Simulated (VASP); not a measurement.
Here is a VASP 6.6.1 calculation.

File INCAR:

```
PREC     = Accurate       # precision mode
ENCUT    = 520            # plane-wave cutoff, eV
EDIFF    = 1E-8           # SCF threshold, eV
ISMEAR   = -1             # smearing method
SIGMA    = 0.03           # smearing width, eV
LREAL    = False          # projectors in reciprocal space
LASPH    = True           # aspherical terms in the spheres
NELM     = 80             # most SCF steps
ALGO     = Normal         # electronic algorithm
ISIF     = 2              # what is computed and relaxed
LWAVE    = False          # write WAVECAR
LCHARG   = False          # write CHGCAR
GGA      = PE             # functional
LEFG     = True         
NBANDS   = 12             # bands
```

Contents of KPOINTS:

```
Automatic mesh
0
Gamma
  13 13 13
```

The input POSCAR:

```
Sc
1.0
    0.0000000000      2.3550181912      2.3550181912
    2.3550181912      0.0000000000      2.3550181912
    2.3550181912      2.3550181912      0.0000000000
Sc
1
Direct
    0.0000000000      0.0000000000      0.0000000000
```

Potentials or basis: VASP PAW PBE potentials, release 64 (Sc_sv).

Run with:

```sh
$ cat potpaw_PBE.64/Sc_sv/POTCAR > POTCAR
$ mpirun -np 1 vasp_std > vasp.out
```

Estimate the pressure.

-2.7 GPa.

Estimate the band gap on the k mesh.

zero (an odd number of electrons rules out a gap without spin polarisation).

Timing: the VASP run behind this took 52 s (wall time) on one MPI rank of Intel Xeon 8259CL. The host was shared, so the time is rough.
